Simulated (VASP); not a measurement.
**Al2Cu: relaxation of cell and atoms with PBE**

Al2Cu:

```
Al Cu
1.0
     5.44805    0.00000    0.00000
    -2.72403    4.71815    0.00000
     0.00000    0.00000    4.04301
Al Cu
4 2
Direct
  0.50000 0.00000 0.50000
  0.00000 0.50000 0.50000
  0.50000 0.50000 0.50000
  0.00000 0.00000 0.50000
  0.33333 0.66667 0.00000
  0.66667 0.33333 0.00000
```

The cell was generated, and may not be a known phase.

| Item | Value |
| --- | --- |
| Program | VASP 6.6.1 |
| Task | relaxation of cell and atoms |
| Functional | PBE |
| Potentials or basis | VASP PAW PBE potentials, release 64 (Al, Cu) |
| Cutoff | 600 eV |
| k mesh | 12 × 12 × 10 |
| Occupations | gaussian, width 0.1 eV |
| Spin | no spin polarisation |
| Dipole correction | no |
| Further INCAR settings | ALGO = Fast; EDIFF = 1e-07; IBRION = 2; EDIFFG = -0.01; NSW = 100; ISIF = 3 |

```json
{
  "Relaxed volume": "17.41 Å³/atom",
  "Relaxed cell": "a = 5.467 Å, b = 5.467 Å, c = 4.036 Å, α = 90.00°, β = 90.00°, γ = 120.00°",
  "Space group after relaxing (to 0.1 Å)": "P6/mmm (No. 191)",
  "Energy gained by relaxing": "0.2 meV/atom",
  "Ionic steps": "6",
  "Pressure after relaxing": "0.0 GPa",
  "Band gap on the k mesh": "zero (bands 17 and 18 overlap by 3.28 eV)"
}
```

The path:
| step | energy change (eV) | largest force (eV/Å) | pressure (GPa) | volume (Å³) |
| --- | --- | --- | --- | --- |
| 1 | 0.0000 | 0.0000 | 0.47 | 103.92 |
| 2 | -0.0009 | 0.0000 | -0.18 | 104.68 |
| 3 | -0.0010 | 0.0000 | -0.04 | 104.51 |
| 4 | -0.0010 | 0.0000 | -0.08 | 104.56 |
| 5 | -0.0012 | 0.0000 | -0.04 | 104.51 |
| 6 | -0.0012 | 0.0000 | -0.02 | 104.48 |

Final structure:
```
Al Cu
1.0
     5.46734    0.00000    0.00000
    -2.73367    4.73485    0.00000
     0.00000    0.00000    4.03582
Al Cu
4 2
Direct
  0.50000 0.00000 0.50000
  0.00000 0.50000 0.50000
  0.50000 0.50000 0.50000
  0.00000 0.00000 0.50000
  0.33333 0.66667 0.00000
  0.66667 0.33333 0.00000
```

Levels at points of the mesh, in eV from the Fermi level:
| k point | band 14 | band 15 | band 16 | band 17 | band 18 | band 19 | band 20 | band 21 |
| --- | --- | --- | --- | --- | --- | --- | --- | --- |
| (0.00, 0.00, 0.00) | -2.43 | -2.23 | -2.23 | -1.97 | -1.35 | 1.71 | 3.80 | 5.07 |
| (0.50, 0.00, 0.00) | -2.43 | 0.03 | 0.96 | 1.01 | 1.16 | 1.58 | 2.01 | 2.36 |
| (0.00, 0.00, 0.50) | -1.89 | -1.81 | -1.81 | -0.18 | -0.18 | 0.26 | 0.26 | 0.33 |
| (0.50, 0.00, 0.50) | -2.82 | -2.67 | -1.92 | -0.85 | 0.10 | 1.62 | 2.24 | 3.62 |

It took 21 min on 1 thread of Intel(R) Xeon(R) Platinum 8259CL CPU @ 2.50GHz (Skylake/Cascade Lake) (shared host), peak memory 0.46 GiB.
